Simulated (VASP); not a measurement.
# GaAs (Cm) in VASP: single point with PBE

Aim: the single point of GaAs with PBE.

Everything below comes from runs of VASP 6.6.1. Logs are shortened: lines on timing, memory, paths and dates and some standing lists are left out, and cuts for length are marked.

### 1 The cell of the first run

The structure is monoclinic, space group Cm (No. 8). Conventional cell: a = 7.042 Å, b = 4.066 Å, c = 4.066 Å, α = 90.00°, β = 125.26°, γ = 90.00°. Ga (site symmetry m) has 4 As at 2.46 to 2.51 Å within 3.2 Å. Within 3.2 Å of As (site symmetry m) lie 4 Ga at 2.46 to 2.51 Å.

### 2 Single point, PBE, non-collinear spin, zero start, spin-orbit coupling

INCAR reads:

```
PREC = Accurate ; ENCUT = 500
EDIFF = 1E-6 ; ISMEAR = -1
SIGMA = 0.1 ; LREAL = False
LASPH = True ; NELM = 200
ALGO = Normal ; ISIF = 2
LWAVE = False ; LCHARG = False
MAGMOM = 0 0 0 0 0 0 ; LORBIT = 11
LSORBIT = True ; GGA_COMPAT = False
LORBMOM = True ; GGA = PE
NBANDS = 30
```

KPOINTS reads:

```
regular mesh
0
Gamma
  2 2 2
```

POSCAR reads:

```
GaAs
1.0
    0.0000000000      2.8750000000      2.8750000000
    2.8750000000      0.0000000000      2.8750000000
    2.8750000000      2.8750000000      0.0000000000
Ga As
1 1
Direct
    0.0000000000      0.0000000000      0.0000000000
    0.2600000000      0.2500000000      0.2450000000
```

Potentials or basis: VASP PAW PBE potentials, release 64 (Ga_d, As).

The run is started by

```
cat potpaw_PBE.64/Ga_d/POTCAR potpaw_PBE.64/As/POTCAR > POTCAR
mpirun -np 1 vasp_ncl > vasp.out
```

OUTCAR:

```text
PREC = Accurate
   ENCUT = 500
   EDIFF = 1E-6
   ISMEAR = -1
   LREAL = False
   LASPH = True
   NELM = 200
   ISIF = 2
   LORBIT = 11
   LSORBIT = True
   GGA = PE

 ion  position               nearest neighbor table
   1  0.000  0.000  0.000-   2 2.46   2 2.49   2 2.51   2 2.51
   2  0.260  0.250  0.245-   1 2.46   1 2.49   1 2.51   1 2.51

  LATTYP: Found a face centered cubic cell.
 ALAT       =     5.7500000000

  Lattice vectors:

 A1 = (   0.0000000000,   2.8750000000,   2.8750000000)
 A2 = (   2.8750000000,   0.0000000000,   2.8750000000)
 A3 = (   2.8750000000,   2.8750000000,   0.0000000000)

Analysis of symmetry for initial positions (statically):
=====================================================================
 Subroutine PRICEL returns:
 Original cell was already a primitive cell.

 Routine SETGRP: Setting up the symmetry group for a
 face centered cubic supercell.

 Subroutine GETGRP returns: Found  2 space group operations
 (whereof  2 operations were pure point group operations)
 out of a pool of 48 trial point group operations.

The static configuration has the point symmetry C_1h.

Analysis of symmetry for dynamics (positions and initial velocities):
=====================================================================
 Subroutine PRICEL returns:
 Original cell was already a primitive cell.

 Routine SETGRP: Setting up the symmetry group for a
 face centered cubic supercell.

 Subroutine GETGRP returns: Found  2 space group operations
 (whereof  2 operations were pure point group operations)
 out of a pool of 48 trial point group operations.

The dynamic configuration has the point symmetry C_1h.

Analysis of structural, dynamic, and magnetic symmetry:
=====================================================================
 Subroutine PRICEL returns:
 Original cell was already a primitive cell.

 Routine SETGRP: Setting up the symmetry group for a
 face centered cubic supercell.

 Subroutine GETGRP returns: Found  2 space group operations
 (whereof  2 operations were pure point group operations)
 out of a pool of 48 trial point group operations.

The overall configuration has the point symmetry C_1h.

 Subroutine INISYM returns: Found  2 space group operations
 (whereof  2 operations are pure point group operations),
 and found     1 'primitive' translations

----------------------------------------------------------------------------------------

                                     Primitive cell

  volume of cell :      47.5273

  direct lattice vectors                    reciprocal lattice vectors
     0.000000000  2.875000000  2.875000000    -0.173913043  0.173913043  0.173913043
     2.875000000  0.000000000  2.875000000     0.173913043 -0.173913043  0.173913043
     2.875000000  2.875000000  0.000000000     0.173913043  0.173913043 -0.173913043

  length of vectors
     4.065863992  4.065863992  4.065863992     0.301226227  0.301226227  0.301226227

  position of ions in fractional coordinates (direct lattice)
     0.000000000  0.000000000  0.000000000
     0.260000000  0.250000000  0.245000000

  ion indices of the primitive-cell ions
   primitive index   ion index
                 1           1
                 2           2

----------------------------------------------------------------------------------------

 KPOINTS: regular mesh

Automatic generation of k-mesh.
 Grid dimensions read from file:
 generate k-points for:    2    2    2

 Generating k-lattice:

  Cartesian coordinates                     Fractional coordinates (reciprocal lattice)
    -0.086956522  0.086956522  0.086956522     0.500000000  0.000000000  0.000000000
     0.086956522 -0.086956522  0.086956522     0.000000000  0.500000000  0.000000000
     0.086956522  0.086956522 -0.086956522     0.000000000  0.000000000  0.500000000

  Length of vectors
     0.150613114  0.150613114  0.150613114

  Shift w.r.t. Gamma in fractional coordinates (k-lattice)
     0.000000000  0.000000000  0.000000000

 Subroutine IBZKPT returns following result:
 ===========================================

 Found      6 irreducible k-points:

 Following reciprocal coordinates:
            Coordinates               Weight
  0.000000  0.000000  0.000000      1.000000
  0.500000  0.000000  0.000000      1.000000
  0.000000  0.500000  0.000000      1.000000
  0.000000  0.000000  0.500000      2.000000
  0.500000  0.500000  0.000000      1.000000
  0.000000  0.500000  0.500000      2.000000
   k-points           NKPTS =      6   k-points in BZ     NKDIM =      6   number of bands    NBANDS=     30
   number of dos      NEDOS =    301   number of ions     NIONS =      2
[... 23 lines left out ...]
   ISYM   =      2    0-nonsym 1-usesym 2-fastsym
   POTIM  = 0.5000    time-step for ionic-motion
   TEBEG  =    0.0;   TEEND  =   0.0 temperature during run
   PSTRESS=    0.0 pullay stress
   NELECT =      18.0000    total number of electrons
   NUPDOWN=      -1.0000    fix difference up-down
   EMIN   =  10.00;   EMAX   =-10.00  energy-range for DOS
   EFERMI =   0.00;   METHOD = LEGACY
   ISMEAR =    -1;   SIGMA  =   0.10  broadening in eV -4-tet -1-fermi 0-gaus
   EFERMI_NEDOS =   21; number of points for ismear=-14 and -15
   IALGO  =     38    algorithm
   IMIX   =      4    mixing-type and parameters
     AMIX     =   0.40;   BMIX     =  1.00
     AMIX_MAG =   1.60;   BMIX_MAG =  1.00
  volume/ion in A,a.u.               =      23.76       160.37
  Fermi-wavevector in a.u.,A,eV,Ry     =   1.184453  2.238292 19.088005  1.402929
  Thomas-Fermi vector in A             =   2.320667
   LORBIT       =     11    0 simple, 1 ext, 2 COOP (PROOUT), +10 PAW based schemes
   GGA     = PE    functional components
   LHFCALC =     F    Hartree Fock is set to
   AEXX    =    0.0000 exact exchange contribution
   IVDW    =     0    specifies the selected vdW correction
   LEPSILON=     F    determine dielectric tensor
   LRPA    =     F    only Hartree local field effects (RPA)
  energy-cutoff  :      500.00
  volume of cell :       47.53
 maximum number of plane-waves:      2486
 NGX is ok and might be reduce to    30
   NGX = 15   NGY = 15   NGZ = 15

 number of electron      17.9999990 magnetization       0.0000077      0.0000077      0.0000000

 number of electron      17.9999990 magnetization       0.0000242      0.0000242     -0.0000000

 number of electron      17.9999990 magnetization      -0.0000473     -0.0000473      0.0000000

 number of electron      17.9999990 magnetization      -0.0000037     -0.0000037     -0.0000000

 Free energy of the ion-electron system (eV)
  ---------------------------------------------------
  ext. energy  EPLUGINS =         0.00000000
  ---------------------------------------------------
  free energy    TOTEN  =        -5.98789628 eV

  energy without entropy =       -5.93708563  energy(sigma->0) =       -5.96249095

 E-fermi :   3.9657     XC(G=0):  -9.1689

 val. band max:        3.9457467394   @ k =   0.0000   0.0000   0.0000
 cond. band min:       4.5060220169   @ k =   0.0000   0.0000   0.5000
 fundamental gap:      0.5602752775
 Fermi energy:         3.9656737595

 k-point     1 :       0.0000    0.0000    0.0000
  band No.  band energies     occupation
      1     -11.4305      1.00000
      2     -11.4305      1.00000
      3     -11.4245      1.00000
      4     -11.4244      1.00000
      5     -10.9956      1.00000
      6     -10.9956      1.00000
[... 187 lines left out ...]
     29      16.4356      0.00000
     30      16.4358      0.00000

------------------------ aborting loop because EDIFF is reached ----------------------------------------

  FORCE on cell =-STRESS in cart. coord.  units (eV):
  Direction    XX          YY          ZZ          XY          YZ          ZX
  --------------------------------------------------------------------------------------
  -------------------------------------------------------------------------------------
  Total        2.8164808      2.8164808      2.8268199     -0.2740758      0.1420508     -0.1420508
  in kB       94.9453805     94.9453805     95.2939162     -9.2392714      4.7886238     -4.7886243
  external PRESSURE =      95.0615591 kB  Pullay stress =       0.0000000 kB

 VOLUME and BASIS-vectors are now :
 -----------------------------------------------------------------------------
  energy-cutoff  :      500.00
  volume of cell :       47.53
      direct lattice vectors                 reciprocal lattice vectors
     0.000000000  2.875000000  2.875000000    -0.173913043  0.173913043  0.173913043
     2.875000000  0.000000000  2.875000000     0.173913043 -0.173913043  0.173913043
     2.875000000  2.875000000  0.000000000     0.173913043  0.173913043 -0.173913043

 POSITION                                       TOTAL-FORCE (eV/Angst)
 -----------------------------------------------------------------------------------
      0.00000      0.00000      0.00000        -0.082779      0.082779      0.136780
      1.42312      1.45187      1.46625         0.082779     -0.082779     -0.136780
 -----------------------------------------------------------------------------------
    total drift:                               -0.000045      0.000045      0.000068

  FREE ENERGIE OF THE ION-ELECTRON SYSTEM (eV)
  ---------------------------------------------------
  free  energy   TOTEN  =        -5.9878962752 eV

  energy  without entropy=       -5.9370856309  energy(sigma->0) =       -5.96249095

 orbital moment (x)

 # of ion     p       d       tot
 ----------------------------------------
  1         0.000  -0.000  -0.000
  2        -0.000  -0.000  -0.000
 ----------------------------------------
           -0.000  -0.000  -0.000

 orbital moment (y)

 # of ion     p       d       tot
 ----------------------------------------
  1         0.000  -0.000  -0.000
  2        -0.000  -0.000  -0.000
 ----------------------------------------
           -0.000  -0.000  -0.000

 orbital moment (z)

 # of ion     p       d       tot
 ----------------------------------------
  1         0.000  -0.000  -0.000
  2         0.000   0.000   0.000
 ----------------------------------------
            0.000  -0.000   0.000

 Spin-Orbit-Coupling matrix elements

 Ion:    1  E_soc:     -0.0125450
 l=   1
     0.0000000    -0.0013205    -0.0013209
    -0.0013205     0.0000000    -0.0013205
    -0.0013209    -0.0013205     0.0000000
 l=   2
     0.0000000    -0.0000963     0.0000000    -0.0000963    -0.0006729
    -0.0000963     0.0000000    -0.0005055    -0.0000974    -0.0001683
     0.0000000    -0.0005055     0.0000000    -0.0005055     0.0000000
    -0.0000963    -0.0000974    -0.0005055     0.0000000    -0.0001683
    -0.0006729    -0.0001683     0.0000000    -0.0001683     0.0000000
 l=   3
     0.0000000     0.0000000     0.0000000     0.0000000     0.0000000     0.0000000     0.0000000
     0.0000000     0.0000000     0.0000000     0.0000000     0.0000000     0.0000000     0.0000000
     0.0000000     0.0000000     0.0000000     0.0000000     0.0000000     0.0000000     0.0000000
     0.0000000     0.0000000     0.0000000     0.0000000     0.0000000     0.0000000     0.0000000
     0.0000000     0.0000000     0.0000000     0.0000000     0.0000000     0.0000000     0.0000000
     0.0000000     0.0000000     0.0000000     0.0000000     0.0000000     0.0000000     0.0000000
     0.0000000     0.0000000     0.0000000     0.0000000     0.0000000     0.0000000     0.0000000

 Ion:    2  E_soc:     -0.0382075
 l=   1
     0.0000000    -0.0063776    -0.0063384
    -0.0063776     0.0000000    -0.0063776
    -0.0063384    -0.0063776     0.0000000
 l=   2
     0.0000000    -0.0000021     0.0000000    -0.0000021    -0.0000013
    -0.0000021     0.0000000    -0.0000010    -0.0000021    -0.0000003
     0.0000000    -0.0000010     0.0000000    -0.0000010     0.0000000
    -0.0000021    -0.0000021    -0.0000010     0.0000000    -0.0000003
    -0.0000013    -0.0000003     0.0000000    -0.0000003     0.0000000
 l=   3
     0.0000000     0.0000000     0.0000000     0.0000000     0.0000000     0.0000000     0.0000000
     0.0000000     0.0000000     0.0000000     0.0000000     0.0000000     0.0000000     0.0000000
     0.0000000     0.0000000     0.0000000     0.0000000     0.0000000     0.0000000     0.0000000
     0.0000000     0.0000000     0.0000000     0.0000000     0.0000000     0.0000000     0.0000000
     0.0000000     0.0000000     0.0000000     0.0000000     0.0000000     0.0000000     0.0000000
     0.0000000     0.0000000     0.0000000     0.0000000     0.0000000     0.0000000     0.0000000
     0.0000000     0.0000000     0.0000000     0.0000000     0.0000000     0.0000000     0.0000000

 total charge

# of ion       s       p       d       tot
------------------------------------------
    1        0.831   0.804   9.992  11.627
    2        1.174   1.696   0.020   2.891
--------------------------------------------------
tot          2.006   2.500  10.012  14.518

 magnetization (x)

# of ion       s       p       d       tot
------------------------------------------
    1       -0.000  -0.000  -0.000  -0.000
    2       -0.000  -0.000  -0.000  -0.000
--------------------------------------------------
tot         -0.000  -0.000  -0.000  -0.000

 magnetization (y)

# of ion       s       p       d       tot
------------------------------------------
    1       -0.000  -0.000  -0.000  -0.000
    2       -0.000  -0.000  -0.000  -0.000
--------------------------------------------------
tot         -0.000  -0.000  -0.000  -0.000

 magnetization (z)

# of ion       s       p       d       tot
------------------------------------------
    1        0.000   0.000   0.000   0.000
    2        0.000   0.000   0.000   0.000
--------------------------------------------------
tot          0.000   0.000   0.000   0.000
```

Wall time 22 s (1 thread of Intel Xeon 8481C, shared host); peak memory 0.27 GiB.

What came out:

```
Free energy                                           : -5.9879 eV
Pressure                                              : 9.5 GPa
Largest force                                         : 0.180 eV/Å
Net moment                                            : 0.00 μB per cell
Valence electrons inside the program's atomic spheres : Ga 11.63; As 2.89
```

Forces in eV/Å, atoms in the order of the input:
```
Ga  -0.083  0.083  0.137
As   0.083 -0.083 -0.137
```

Moments on the atoms (μB; x, y, z):
```
Ga  0.00 0.00 0.00
As  0.00 0.00 0.00
```

Caveat: the k points lie up to 0.95 Å⁻¹ apart, too coarse for converged energies, forces and pressures.
